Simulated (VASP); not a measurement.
# InP (F-43m) in VASP: a series of runs

Runs on InP. Level: PBEsol. Tasks: single point, relaxation of cell and atoms.

Program: VASP 6.6.1. These are calculated values, not measurements. Logs are shortened: lines on timing, memory, paths and dates and some standing lists are left out, and cuts for length are marked.

### 1 The cell of the first run

Symmetry: F-43m, No. 216, cubic system. The conventional cell has a = 5.878 Å, b = 5.878 Å, c = 5.878 Å, α = 90.00°, β = 90.00°, γ = 90.00°. Within 3.4 Å of In (site symmetry -43m) lie 4 P at 2.55 Å. P (site symmetry -43m) has 4 In at 2.55 Å within 3.4 Å.

### 2 Single point, PBEsol

Input file INCAR:

```
PREC = Accurate
ENCUT = 500
EDIFF = 1E-6
ISMEAR = 0
SIGMA = 0.01
LREAL = F
LASPH = T
NELM = 120
ALGO = Normal
ISIF = 2
LWAVE = F
LCHARG = T
GGA = PS
LELF = T
LVHAR = T
NBANDS = 16
GGA_COMPAT = F
```

Input file KPOINTS:

```
Automatic mesh
0
Gamma
  8 8 8
```

Input file POSCAR:

```
InP
1.0
    0.0000000000      2.9390783779      2.9390783779
    2.9390783779      0.0000000000      2.9390783779
    2.9390783779      2.9390783779      0.0000000000
In P
1 1
Direct
    0.0000000000      0.0000000000      0.0000000000
    0.2500000000      0.2500000000      0.2500000000
```

Potentials or basis: VASP PAW PBE potentials, release 64 (In_d, P).

On the command line:

```
$ cat potpaw_PBE.64/In_d/POTCAR potpaw_PBE.64/P/POTCAR > POTCAR
$ mpirun -np 1 vasp_std > vasp.out
```

OUTCAR:

```text
PREC = Accurate
   ENCUT = 500
   EDIFF = 1E-6
   ISMEAR = 0
   LREAL = F
   LASPH = T
   NELM = 120
   ISIF = 2
   GGA = PS

 ion  position               nearest neighbor table
   1  0.000  0.000  0.000-   2 2.55   2 2.55   2 2.55   2 2.55
   2  0.250  0.250  0.250-   1 2.55   1 2.55   1 2.55   1 2.55

  LATTYP: Found a face centered cubic cell.
 ALAT       =     5.8781567558

  Lattice vectors:

 A1 = (   0.0000000000,   2.9390783779,   2.9390783779)
 A2 = (   2.9390783779,   0.0000000000,   2.9390783779)
 A3 = (   2.9390783779,   2.9390783779,   0.0000000000)

Analysis of symmetry for initial positions (statically):
=====================================================================
 Subroutine PRICEL returns:
 Original cell was already a primitive cell.

 Routine SETGRP: Setting up the symmetry group for a
 face centered cubic supercell.

 Subroutine GETGRP returns: Found 24 space group operations
 (whereof 24 operations were pure point group operations)
 out of a pool of 48 trial point group operations.

The static configuration has the point symmetry T_d .

Analysis of symmetry for dynamics (positions and initial velocities):
=====================================================================
 Subroutine PRICEL returns:
 Original cell was already a primitive cell.

 Routine SETGRP: Setting up the symmetry group for a
 face centered cubic supercell.

 Subroutine GETGRP returns: Found 24 space group operations
 (whereof 24 operations were pure point group operations)
 out of a pool of 48 trial point group operations.

The dynamic configuration has the point symmetry T_d .

 Subroutine INISYM returns: Found 24 space group operations
 (whereof 24 operations are pure point group operations),
 and found     1 'primitive' translations

----------------------------------------------------------------------------------------

                                     Primitive cell

  volume of cell :      50.7766

  direct lattice vectors                    reciprocal lattice vectors
     0.000000000  2.939078378  2.939078378    -0.170121356  0.170121356  0.170121356
     2.939078378  0.000000000  2.939078378     0.170121356 -0.170121356  0.170121356
     2.939078378  2.939078378  0.000000000     0.170121356  0.170121356 -0.170121356

  length of vectors
     4.156484503  4.156484503  4.156484503     0.294658833  0.294658833  0.294658833

  position of ions in fractional coordinates (direct lattice)
     0.000000000  0.000000000  0.000000000
     0.250000000  0.250000000  0.250000000

[... 76 lines left out ...]
   EDIFF  = 0.1E-05   stopping-criterion for ELM
   LREAL  =      F    real-space projection
   EDIFFG = 0.1E-04   stopping-criterion for IOM
   NSW    =      0    number of steps for IOM
   IBRION =     -1    ionic relax: 0-MD 1-quasi-New 2-CG
   NFREE  =      0    steps in history (QN), initial steepest desc. (CG)
   ISIF   =      2    stress and relaxation
   ISYM   =      2    0-nonsym 1-usesym 2-fastsym
   POTIM  = 0.5000    time-step for ionic-motion
   TEBEG  =    0.0;   TEEND  =   0.0 temperature during run
   PSTRESS=    0.0 pullay stress
   NELECT =      18.0000    total number of electrons
   NUPDOWN=      -1.0000    fix difference up-down
   EMIN   =  10.00;   EMAX   =-10.00  energy-range for DOS
   EFERMI =   0.00;   METHOD = LEGACY
   ISMEAR =     0;   SIGMA  =   0.01  broadening in eV -4-tet -1-fermi 0-gaus
   EFERMI_NEDOS =   21; number of points for ismear=-14 and -15
   IALGO  =     38    algorithm
   IMIX   =      4    mixing-type and parameters
     AMIX     =   0.40;   BMIX     =  1.00
     AMIX_MAG =   1.60;   BMIX_MAG =  1.00
  volume/ion in A,a.u.               =      25.39       171.33
  Fermi-wavevector in a.u.,A,eV,Ry     =   1.158629  2.189492 18.264758  1.342422
  Thomas-Fermi vector in A             =   2.295230
   LORBIT       =      0    0 simple, 1 ext, 2 COOP (PROOUT), +10 PAW based schemes
   GGA     = PS    functional components
   LHFCALC =     F    Hartree Fock is set to
   AEXX    =    0.0000 exact exchange contribution
   IVDW    =     0    specifies the selected vdW correction
   LEPSILON=     F    determine dielectric tensor
   LRPA    =     F    only Hartree local field effects (RPA)
 non-spin polarized calculation
 Gauss-broadening in eV      SIGMA  =   0.01
  energy-cutoff  :      500.00
  volume of cell :       50.78
 maximum number of plane-waves:      1308
   NGX = 15   NGY = 15   NGZ = 15

 number of electron      18.0000005 magnetization

 Free energy of the ion-electron system (eV)
  ---------------------------------------------------
  ext. energy  EPLUGINS =         0.00000000
  ---------------------------------------------------
  free energy    TOTEN  =        -9.15472865 eV

  energy without entropy =       -9.15472865  energy(sigma->0) =       -9.15472865

 E-fermi :   5.0625     XC(G=0):  -9.4405

 val. band max:        4.9963671532   @ k =   0.0000   0.0000   0.0000
 cond. band min:       5.5639955417   @ k =   0.0000   0.0000   0.0000
 fundamental gap:      0.5676283885
 Fermi energy:         5.0625195797

 k-point     1 :       0.0000    0.0000    0.0000
  band No.  band energies     occupation
      1      -9.1356      2.00000
      2      -9.1356      2.00000
      3      -9.1356      2.00000
      4      -8.9853      2.00000
      5      -8.9853      2.00000
      6      -6.4916      2.00000
[... 433 lines left out ...]
      3      -9.0680      2.00000
      4      -8.9910      2.00000
      5      -8.9726      2.00000
      6      -4.4531      2.00000
[... 8 lines left out ...]
     15      15.5706      0.00000
     16      16.2345      0.00000

 [... further k-points ...]

------------------------ aborting loop because EDIFF is reached ----------------------------------------

  FORCE on cell =-STRESS in cart. coord.  units (eV):
  Direction    XX          YY          ZZ          XY          YZ          ZX
  --------------------------------------------------------------------------------------
  -------------------------------------------------------------------------------------
  Total       -0.0047017     -0.0047017     -0.0047017     -0.0000000     -0.0000000      0.0000000
  in kB       -0.1483556     -0.1483556     -0.1483556     -0.0000000     -0.0000000      0.0000000
  external PRESSURE =      -0.1483556 kB  Pullay stress =       0.0000000 kB

 VOLUME and BASIS-vectors are now :
 -----------------------------------------------------------------------------
  energy-cutoff  :      500.00
  volume of cell :       50.78
      direct lattice vectors                 reciprocal lattice vectors
     0.000000000  2.939078378  2.939078378    -0.170121356  0.170121356  0.170121356
     2.939078378  0.000000000  2.939078378     0.170121356 -0.170121356  0.170121356
     2.939078378  2.939078378  0.000000000     0.170121356  0.170121356 -0.170121356

 POSITION                                       TOTAL-FORCE (eV/Angst)
 -----------------------------------------------------------------------------------
      0.00000      0.00000      0.00000        -0.000000     -0.000000      0.000000
      1.46954      1.46954      1.46954         0.000000      0.000000     -0.000000
 -----------------------------------------------------------------------------------
    total drift:                                0.000000      0.000000     -0.000000

  FREE ENERGIE OF THE ION-ELECTRON SYSTEM (eV)
  ---------------------------------------------------
  free  energy   TOTEN  =        -9.1547286512 eV

  energy  without entropy=       -9.1547286512  energy(sigma->0) =       -9.15472865
```

stdout:

```text
POSCAR found type information on POSCAR InP
 POSCAR found :  2 types and       2 ions
 scaLAPACK will be used
 -----------------------------------------------------------------------------
|                                                                             |
|                                                                             |
|     You enforced a specific xc type in the INCAR file but a different       |
|     I HOPE YOU KNOW WHAT YOU ARE DOING!                                     |
|                                                                             |
 -----------------------------------------------------------------------------

 LDA part: xc-table for (Slater+PW92), standard interpolation
 POSCAR, INCAR and KPOINTS ok, starting setup
 FFT: planning ... GRIDC
 FFT: planning ... GRID_SOFT
 FFT: planning ... GRID
 WAVECAR not read
 entering main loop
```

Run time: 20 s. Hardware: 1 thread of Intel Xeon Platinum 8259CL at 2.50GHz (Skylake/Cascade Lake), shared host; peak memory 0.17 GiB.

Results:

| Property | Result |
| --- | --- |
| Free energy | -9.1547 eV |
| Pressure | 0.0 GPa |
| Band gap on the k mesh | 0.57 eV |

Caveat: the PAW data sets were made with another functional, which shifts forces and pressure a little; spin-orbit coupling is left out, which moves the levels of the heavy elements.

### 3 Relaxation of cell and atoms, PBEsol

This run uses another cell than the first one, of 25.28 Å³/atom.

Input file INCAR:

```
SYSTEM = InP
  PREC = Accurate
  ENCUT = 500
  EDIFF = 1E-7
  ISMEAR = 0
  SIGMA = 0.01
  LREAL = .FALSE.
  LASPH = .TRUE.
  NELM = 120
  ALGO = Normal
  ISIF = 3
  LWAVE = .FALSE.
  LCHARG = .FALSE.
  GGA = PS
  IBRION = 2
  NSW = 80
  EDIFFG = -0.002
  GGA_COMPAT = .FALSE.
  NELMIN = 4
```

Input file KPOINTS:

```
regular mesh
0
G
  8 8 8
  0 0 0
```

Input file POSCAR:

```
InP
1.0
    0.0000000000      2.9350000000      2.9350000000
    2.9350000000      0.0000000000      2.9350000000
    2.9350000000      2.9350000000      0.0000000000
In P
1 1
Direct
    0.0000000000      0.0000000000      0.0000000000
    0.2500000000      0.2500000000      0.2500000000
```

Potentials or basis: VASP PAW PBE potentials, release 64 (In_d, P).

On the command line:

```
$ cat potpaw_PBE.64/In_d/POTCAR potpaw_PBE.64/P/POTCAR > POTCAR
$ mpirun -np 1 vasp_std > vasp.out
```

OUTCAR:

```text
SYSTEM = InP
   PREC = Accurate
   ENCUT = 500
   EDIFF = 1E-7
   ISMEAR = 0
   LREAL = .FALSE.
   LASPH = .TRUE.
   NELM = 120
   ISIF = 3
   GGA = PS
   IBRION = 2
   NSW = 80
   EDIFFG = -0.002
   NELMIN = 4

 ion  position               nearest neighbor table
   1  0.000  0.000  0.000-   2 2.54   2 2.54   2 2.54   2 2.54
   2  0.250  0.250  0.250-   1 2.54   1 2.54   1 2.54   1 2.54

  LATTYP: Found a face centered cubic cell.
 ALAT       =     5.8700000000

  Lattice vectors:

 A1 = (   0.0000000000,   2.9350000000,   2.9350000000)
 A2 = (   2.9350000000,   0.0000000000,   2.9350000000)
 A3 = (   2.9350000000,   2.9350000000,   0.0000000000)

Analysis of symmetry for initial positions (statically):
=====================================================================
[... 268 lines left out ...]
      5      -8.9839      2.00000
      6      -6.4906      2.00000
      7       4.9983      2.00000
      8       4.9983      2.00000
      9       4.9983      2.00000
     10       5.5666      0.00000
     11       9.0142      0.00000
     12       9.0142      0.00000
     13       9.0142      0.00000
[... 354 lines left out ...]
  band No.  band energies     occupation
      1      -9.2655      2.00000
      2      -9.0865      2.00000
      3      -9.0666      2.00000
      4      -8.9895      2.00000
      5      -8.9712      2.00000
      6      -4.4516      2.00000
      7      -0.5706      2.00000
      8       2.2861      2.00000
      9       3.3596      2.00000
     10       8.0763      0.00000
     11       9.0763      0.00000
     12      10.7972      0.00000
     13      12.1085      0.00000

 [... further k-points ...]

------------------------ aborting loop because EDIFF is reached ----------------------------------------

  FORCE on cell =-STRESS in cart. coord.  units (eV):
  Direction    XX          YY          ZZ          XY          YZ          ZX
  --------------------------------------------------------------------------------------
  -------------------------------------------------------------------------------------
  Total        0.0004013      0.0004013      0.0004013     -0.0000000     -0.0000000      0.0000000
  in kB        0.0126636      0.0126636      0.0126636     -0.0000000     -0.0000000      0.0000000
  external PRESSURE =       0.0126636 kB  Pullay stress =       0.0000000 kB
[... 17 lines left out ...]
  FREE ENERGIE OF THE ION-ELECTRON SYSTEM (eV)
  ---------------------------------------------------
  free  energy   TOTEN  =        -9.1546604457 eV

  energy  without entropy=       -9.1546604457  energy(sigma->0) =       -9.15466045

 reached required accuracy - stopping structural energy minimisation
```

OSZICAR:

```text
N       E                     dE             d eps       ncg     rms          rms(c)
DAV:   1     0.112554369290E+03    0.11255E+03   -0.85359E+03   754   0.154E+03
[... 25 lines left out ...]
DAV:   2    -0.915474396386E+01    0.51929E-03   -0.10993E-03   949   0.865E-01    0.567E-02
DAV:   3    -0.915465915299E+01    0.84811E-04   -0.26627E-04   989   0.385E-01    0.327E-02
DAV:   4    -0.915465954335E+01   -0.39036E-06   -0.11600E-05   779   0.366E-02    0.239E-02
DAV:   5    -0.915465983965E+01   -0.29630E-06   -0.13938E-06   996   0.129E-02    0.888E-03
DAV:   6    -0.915466074962E+01   -0.90997E-06   -0.51686E-07  1148   0.895E-03    0.213E-03
DAV:   7    -0.915466046220E+01    0.28742E-06   -0.55003E-08   422   0.380E-03    0.282E-04
DAV:   8    -0.915466044573E+01    0.16475E-07   -0.20335E-08   392   0.285E-03
   3 F= -.91546604E+01 E0= -.91546604E+01  d E =-.169219E-03
```

Wall time 37 s (1 thread of Intel Xeon Platinum 8259CL at 2.50GHz (Skylake/Cascade Lake), shared host); peak memory 0.17 GiB.

Results:

```yaml
Free_energy: -9.1547 eV
Relaxed_volume: 25.38 Å³/atom
Relaxed_cell: a = 4.156 Å, b = 4.156 Å, c = 4.156 Å, α = 60.00°, β = 60.00°, γ = 60.00°
Space_group_after_relaxing_to_0.1_Å: F-43m (No. 216)
Energy_gained_by_relaxing: 0.1 meV/atom
Ionic_steps: 3
Pressure_after_relaxing: 0.0 GPa
Band_gap_on_the_k_mesh: 0.57 eV
```

The path:
| step | energy change (eV) | largest force (eV/Å) | pressure (GPa) | volume (Å³) |
| --- | --- | --- | --- | --- |
| 1 | 0.0000 | 0.0000 | 0.26 | 50.57 |
| 2 | -0.0001 | 0.0000 | -0.13 | 50.87 |
| 3 | -0.0002 | 0.0000 | 0.00 | 50.77 |

Final structure:
```cif
data_structure
_symmetry_space_group_name_H-M 'P 1'
_symmetry_Int_Tables_number 1
_cell_length_a 4.1563
_cell_length_b 4.1563
_cell_length_c 4.1563
_cell_angle_alpha 60.000
_cell_angle_beta 60.000
_cell_angle_gamma 60.000
_cell_volume 50.77
loop_
_atom_site_label
_atom_site_type_symbol
_atom_site_fract_x
_atom_site_fract_y
_atom_site_fract_z
_atom_site_occupancy
In1 In 0.00000 0.00000 0.00000 1
P1 P 0.25000 0.25000 0.25000 1
```

Levels at points of the mesh, in eV from the valence-band top:
| k point | band 6 | band 7 | band 8 | band 9 | band 10 | band 11 | band 12 | band 13 |
| --- | --- | --- | --- | --- | --- | --- | --- | --- |
| (0.00, 0.00, 0.00) | -11.49 | 0.00 | 0.00 | 0.00 | 0.57 | 4.02 | 4.02 | 4.02 |
| (0.50, 0.00, 0.00) | -9.77 | -5.76 | -0.97 | -0.97 | 1.38 | 4.73 | 4.73 | 6.93 |
| (0.50, 0.50, 0.00) | -9.11 | -5.78 | -2.32 | -2.32 | 1.65 | 2.17 | 9.04 | 9.47 |

Caveat: the PAW data sets were made with another functional, which shifts forces and pressure a little; spin-orbit coupling is left out, which moves the levels of the heavy elements.
